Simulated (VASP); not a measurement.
# ZnSe4 (I4/mmm) in VASP: single point with PBE

Aim: the single point of ZnSe4 with PBE.

All numbers are computed with VASP 6.6.1; they aren't measurements. Logs are shortened: lines on timing, memory, paths and dates and some standing lists are left out, and cuts for length are marked.

## Step 1: The cell of the first run

It takes space group I4/mmm (No. 139, tetragonal). Conventional cell: a = 5.078 Å, b = 5.078 Å, c = 8.423 Å, α = 90.00°, β = 90.00°, γ = 90.00°. Zn (site symmetry 4/mmm) has 6 Se at 2.54 to 2.74 Å within 3.4 Å. Within 3.9 Å of Se (site symmetry 4mm) lie 5 Zn at 2.74 to 3.88 Å and 13 Se at 2.94 to 3.81 Å. Se (site symmetry mmm) has 2 Zn at 2.54 Å and 4 Se at 2.94 Å within 3.4 Å.

## Step 2: Single point, PBE

File INCAR:

```
SYSTEM = ZnSe4
PREC = Accurate ; ENCUT = 500
EDIFF = 1E-6 ; ISMEAR = 0
SIGMA = 0.2 ; LREAL = .False.
LASPH = .True. ; NELM = 120
ALGO = Normal ; ISIF = 2
LWAVE = .False. ; LCHARG = .True.
GGA = PE ; LELF = .True.
LVHAR = .True. ; NBANDS = 26
GGA_COMPAT = .False.
```

File KPOINTS:

```
regular mesh
0
Gamma
  5 5 5
  0 0 0
```

File POSCAR:

```
ZnSe4
1.0
   -2.5387726224      2.5387726224      4.2116391713
    2.5387726224     -2.5387726224      4.2116391713
    2.5387726224      2.5387726224     -4.2116391713
Zn Se
1 4
Direct
    0.0000000000      0.0000000000      0.0000000000
    0.6750885211      0.6750885211      0.0000000000
    0.3249114789      0.3249114789      0.0000000000
    0.5000000000      0.0000000000      0.5000000000
    0.0000000000      0.5000000000      0.5000000000
```

Potentials or basis: VASP PAW PBE potentials, release 64 (Zn, Se).

On the command line:

```bash
cat potpaw_PBE.64/Zn/POTCAR potpaw_PBE.64/Se/POTCAR > POTCAR
mpirun -np 1 vasp_std > vasp.out
```

OUTCAR:

```text
SYSTEM = ZnSe4
   PREC = Accurate
   ENCUT = 500
   EDIFF = 1E-6
   ISMEAR = 0
   LREAL = .False.
   LASPH = .True.
   NELM = 120
   ISIF = 2
   GGA = PE

 ion  position               nearest neighbor table
   1  0.000  0.000  0.000-   4 2.54   5 2.54   5 2.54   4 2.54   2 2.74   3 2.74
   2  0.675  0.675  0.000-   1 2.74
   3  0.325  0.325  0.000-   1 2.74
   4  0.500  0.000  0.500-   1 2.54   1 2.54
   5  0.000  0.500  0.500-   1 2.54   1 2.54

  LATTYP: Found a body centered tetragonal cell.
 ALAT       =     5.0775452448
 C/A-ratio  =     1.6589272841

  Lattice vectors:

 A1 = (  -2.5387726224,   2.5387726224,   4.2116391713)
 A2 = (   2.5387726224,  -2.5387726224,   4.2116391713)
 A3 = (   2.5387726224,   2.5387726224,  -4.2116391713)

Analysis of symmetry for initial positions (statically):
=====================================================================
 Subroutine PRICEL returns:
 Original cell was already a primitive cell.

 Routine SETGRP: Setting up the symmetry group for a
 body centered tetragonal supercell.

 Subroutine GETGRP returns: Found 16 space group operations
 (whereof 16 operations were pure point group operations)
 out of a pool of 16 trial point group operations.

The static configuration has the point symmetry D_4h.

Analysis of symmetry for dynamics (positions and initial velocities):
=====================================================================
 Subroutine PRICEL returns:
 Original cell was already a primitive cell.

 Routine SETGRP: Setting up the symmetry group for a
 body centered tetragonal supercell.

 Subroutine GETGRP returns: Found 16 space group operations
 (whereof 16 operations were pure point group operations)
 out of a pool of 16 trial point group operations.

The dynamic configuration has the point symmetry D_4h.

 Subroutine INISYM returns: Found 16 space group operations
 (whereof 16 operations are pure point group operations),
 and found     1 'primitive' translations

----------------------------------------------------------------------------------------

                                     Primitive cell

  volume of cell :     108.5822

  direct lattice vectors                    reciprocal lattice vectors
    -2.538772622  2.538772622  4.211639171     0.000000000  0.196945562  0.118718622
     2.538772622 -2.538772622  4.211639171     0.196945562  0.000000000  0.118718622
     2.538772622  2.538772622 -4.211639171     0.196945562  0.196945562  0.000000000

  length of vectors
     5.534314534  5.534314534  5.534314534     0.229960139  0.229960139  0.278523084

  position of ions in fractional coordinates (direct lattice)
     0.000000000  0.000000000  0.000000000
     0.675088521  0.675088521  0.000000000
     0.324911479  0.324911479  0.000000000
     0.500000000  0.000000000  0.500000000
     0.000000000  0.500000000  0.500000000

  ion indices of the primitive-cell ions
   primitive index   ion index
                 1           1
                 2           2
                 3           3
                 4           4
                 5           5

----------------------------------------------------------------------------------------

 KPOINTS: regular mesh

Automatic generation of k-mesh.
 Grid dimensions read from file:
 generate k-points for:    5    5    5

 Generating k-lattice:

  Cartesian coordinates                     Fractional coordinates (reciprocal lattice)
     0.000000000  0.039389112  0.023743724     0.200000000  0.000000000  0.000000000
     0.039389112  0.000000000  0.023743724     0.000000000  0.200000000  0.000000000
     0.039389112  0.039389112  0.000000000     0.000000000  0.000000000  0.200000000

  Length of vectors
     0.045992028  0.045992028  0.055704617

  Shift w.r.t. Gamma in fractional coordinates (k-lattice)
     0.000000000  0.000000000  0.000000000

 Subroutine IBZKPT returns following result:
 ===========================================

 Found     18 irreducible k-points:

 Following reciprocal coordinates:
            Coordinates               Weight
  0.000000  0.000000  0.000000      1.000000
  0.200000  0.000000  0.000000      8.000000
  0.400000  0.000000  0.000000      8.000000
  0.200000  0.200000  0.000000      8.000000
  0.400000  0.200000  0.000000     16.000000
 -0.400000  0.200000  0.000000     16.000000
[... 10 lines left out ...]
 -0.400000  0.400000  0.400000      4.000000
 -0.400000 -0.400000  0.400000      2.000000
   k-points           NKPTS =     18   k-points in BZ     NKDIM =     18   number of bands    NBANDS=     26
   number of dos      NEDOS =    301   number of ions     NIONS =      5
   total plane-waves  NPLWV =  64000
   dimension x,y,z NGX =    40 NGY =   40 NGZ =   40
   dimension x,y,z NGXF=    80 NGYF=   80 NGZF=   80
   ions per type =               1   4
   NGX,Y,Z   is equivalent  to a cutoff of  12.02, 12.02, 12.02 a.u.
   NGXF,Y,Z  is equivalent  to a cutoff of  24.03, 24.03, 24.03 a.u.
 SYSTEM =  ZnSe4
   PREC   = accura    normal or accurate (medium, high low for compatibility)
   ISTART =      0    job   : 0-new  1-cont  2-samecut
   ICHARG =      2    charge: 1-file 2-atom 10-const
   ISPIN  =      1    spin polarized calculation?
   LNONCOLLINEAR =      F non collinear calculations
   LSORBIT =      F    spin-orbit coupling
   LASPH  =      T    aspherical Exc in radial PAW
   ENCUT  =  500.0 eV  36.75 Ry    6.06 a.u.  10.09 10.09 10.09*2*pi/ulx,y,z
   NELM   =    120;   NELMIN=  2; NELMDL= -5     # of ELM steps
   EDIFF  = 0.1E-05   stopping-criterion for ELM
   LREAL  =      F    real-space projection
   EDIFFG = 0.1E-04   stopping-criterion for IOM
   NSW    =      0    number of steps for IOM
   IBRION =     -1    ionic relax: 0-MD 1-quasi-New 2-CG
   NFREE  =      0    steps in history (QN), initial steepest desc. (CG)
   ISIF   =      2    stress and relaxation
   ISYM   =      2    0-nonsym 1-usesym 2-fastsym
   POTIM  = 0.5000    time-step for ionic-motion
   TEBEG  =    0.0;   TEEND  =   0.0 temperature during run
   PSTRESS=    0.0 pullay stress
   NELECT =      36.0000    total number of electrons
   NUPDOWN=      -1.0000    fix difference up-down
   EMIN   =  10.00;   EMAX   =-10.00  energy-range for DOS
   EFERMI =   0.00;   METHOD = LEGACY
   ISMEAR =     0;   SIGMA  =   0.20  broadening in eV -4-tet -1-fermi 0-gaus
   EFERMI_NEDOS =   21; number of points for ismear=-14 and -15
   IALGO  =     38    algorithm
   IMIX   =      4    mixing-type and parameters
     AMIX     =   0.40;   BMIX     =  1.00
     AMIX_MAG =   1.60;   BMIX_MAG =  1.00
  volume/ion in A,a.u.               =      21.72       146.55
  Fermi-wavevector in a.u.,A,eV,Ry     =   1.133068  2.141189 17.467754  1.283844
  Thomas-Fermi vector in A             =   2.269770
   LORBIT       =      0    0 simple, 1 ext, 2 COOP (PROOUT), +10 PAW based schemes
   GGA     = PE    functional components
   LHFCALC =     F    Hartree Fock is set to
   AEXX    =    0.0000 exact exchange contribution
   IVDW    =     0    specifies the selected vdW correction
   LEPSILON=     F    determine dielectric tensor
   LRPA    =     F    only Hartree local field effects (RPA)
 non-spin polarized calculation
 Gauss-broadening in eV      SIGMA  =   0.20
  energy-cutoff  :      500.00
  volume of cell :      108.58
 maximum number of plane-waves:      2782
   NGX = 21   NGY = 21   NGZ = 21

 number of electron      36.0000004 magnetization

 Free energy of the ion-electron system (eV)
  ---------------------------------------------------
  ext. energy  EPLUGINS =         0.00000000
  ---------------------------------------------------
  free energy    TOTEN  =       -14.05155587 eV

  energy without entropy =      -13.97376527  energy(sigma->0) =      -14.01266057

 E-fermi :   3.8325     XC(G=0): -10.0253

 val. band max:        3.8026161052   @ k =   0.2000   0.2000   0.0000
 cond. band min:       3.8333953037   @ k =  -0.2000  -0.4000   0.2000
 fundamental gap:      0.0307791984
 Fermi energy:         3.8324613099

 k-point     1 :       0.0000    0.0000    0.0000
  band No.  band energies     occupation
      1     -11.3768      2.00000
      2      -8.7549      2.00000
      3      -8.1572      2.00000
      4      -7.5665      2.00000
      5      -3.1062      2.00000
      6      -3.0974      2.00000
[... 18 lines left out ...]
     25      12.5258      0.00000
     26      13.0032      0.00000

 k-point     2 :       0.2000    0.0000    0.0000
  band No.  band energies     occupation
      1     -11.1647      2.00000
      2      -8.8986      2.00000
      3      -8.2702      2.00000
      4      -7.7506      2.00000
      5      -3.1425      2.00000
      6      -3.1363      2.00000
[... 18 lines left out ...]
     25      11.5379      0.00000
     26      12.1757      0.00000

 k-point     3 :       0.4000    0.0000    0.0000
  band No.  band energies     occupation
      1     -10.6263      2.00000
      2      -9.4343      2.00000
      3      -8.4185      2.00000
      4      -7.9768      2.00000
      5      -3.4758      2.00000
      6      -3.1981      2.00000
[... 18 lines left out ...]
     25      11.1770      0.00000
     26      11.3962      0.00000

 k-point     4 :       0.2000    0.2000    0.0000
  band No.  band energies     occupation
      1     -10.8777      2.00000
      2      -8.9922      2.00000
      3      -8.4500      2.00000
      4      -8.0568      2.00000
      5      -3.2160      2.00000
      6      -3.1668      2.00000
[... 18 lines left out ...]
     25      11.4528      0.00000
     26      11.9968      0.00000
[... 322 lines left out ...]
      1     -11.1978      2.00000
      2      -8.7947      2.00000
      3      -8.3933      2.00000
      4      -7.7427      2.00000
      5      -3.1050      2.00000
      6      -3.0922      2.00000
[... 18 lines left out ...]
     25      12.2171      0.00000
     26      12.5490      0.00000

 k-point    17 :      -0.4000    0.4000    0.4000
  band No.  band energies     occupation
      1     -10.6016      2.00000
      2      -9.0467      2.00000
      3      -8.8557      2.00000
      4      -8.1879      2.00000
      5      -3.2519      2.00000
      6      -3.1469      2.00000
[... 18 lines left out ...]
     25      10.5643      0.00000
     26      10.9482      0.00000

 k-point    18 :      -0.4000   -0.4000    0.4000
  band No.  band energies     occupation
      1     -10.8177      2.00000
      2      -8.8574      2.00000
      3      -8.8417      2.00000
      4      -8.0363      2.00000
      5      -3.1473      2.00000
      6      -3.1031      2.00000
[... 18 lines left out ...]
     25      10.8803      0.00000
     26      11.3965      0.00000

------------------------ aborting loop because EDIFF is reached ----------------------------------------

  FORCE on cell =-STRESS in cart. coord.  units (eV):
  Direction    XX          YY          ZZ          XY          YZ          ZX
  --------------------------------------------------------------------------------------
  -------------------------------------------------------------------------------------
  Total       -0.1520478     -0.1520478     -0.3406552      0.0000000      0.0000000      0.0000000
  in kB       -2.2435305     -2.2435305     -5.0265129      0.0000000      0.0000000      0.0000000
  external PRESSURE =      -3.1711913 kB  Pullay stress =       0.0000000 kB

 VOLUME and BASIS-vectors are now :
 -----------------------------------------------------------------------------
  energy-cutoff  :      500.00
  volume of cell :      108.58
      direct lattice vectors                 reciprocal lattice vectors
    -2.538772622  2.538772622  4.211639171     0.000000000  0.196945562  0.118718622
     2.538772622 -2.538772622  4.211639171     0.196945562  0.000000000  0.118718622
     2.538772622  2.538772622 -4.211639171     0.196945562  0.196945562  0.000000000

 POSITION                                       TOTAL-FORCE (eV/Angst)
 -----------------------------------------------------------------------------------
      0.00000      0.00000      0.00000         0.000000      0.000000      0.000000
      0.00000      0.00000      5.68646         0.000000      0.000000      0.003441
      0.00000      0.00000      2.73682        -0.000000     -0.000000     -0.003441
      0.00000      2.53877      0.00000         0.000000      0.000000      0.000000
      2.53877      0.00000      0.00000         0.000000      0.000000      0.000000
 -----------------------------------------------------------------------------------
    total drift:                               -0.000000     -0.000000      0.000000

  FREE ENERGIE OF THE ION-ELECTRON SYSTEM (eV)
  ---------------------------------------------------
  free  energy   TOTEN  =       -14.0515558725 eV

  energy  without entropy=      -13.9737652681  energy(sigma->0) =      -14.01266057
```

Wall time 74 s (1 thread of Intel Xeon (Emerald Rapids), shared host); peak memory 0.25 GiB.

What came out:

```
Free energy            : -14.0516 eV
Pressure               : -0.3 GPa
Largest force          : 0.003 eV/Å
Band gap on the k mesh : zero (bands 18 and 19 overlap by 1.11 eV)
```

Forces on the atoms (eV/Å):
```
Zn   0.000  0.000  0.000
Se   0.000  0.000  0.003
Se   0.000  0.000 -0.003
Se   0.000  0.000  0.000
Se   0.000  0.000  0.000
```

The gap in the log of VASP goes by the Fermi energy; the results here count the filled bands.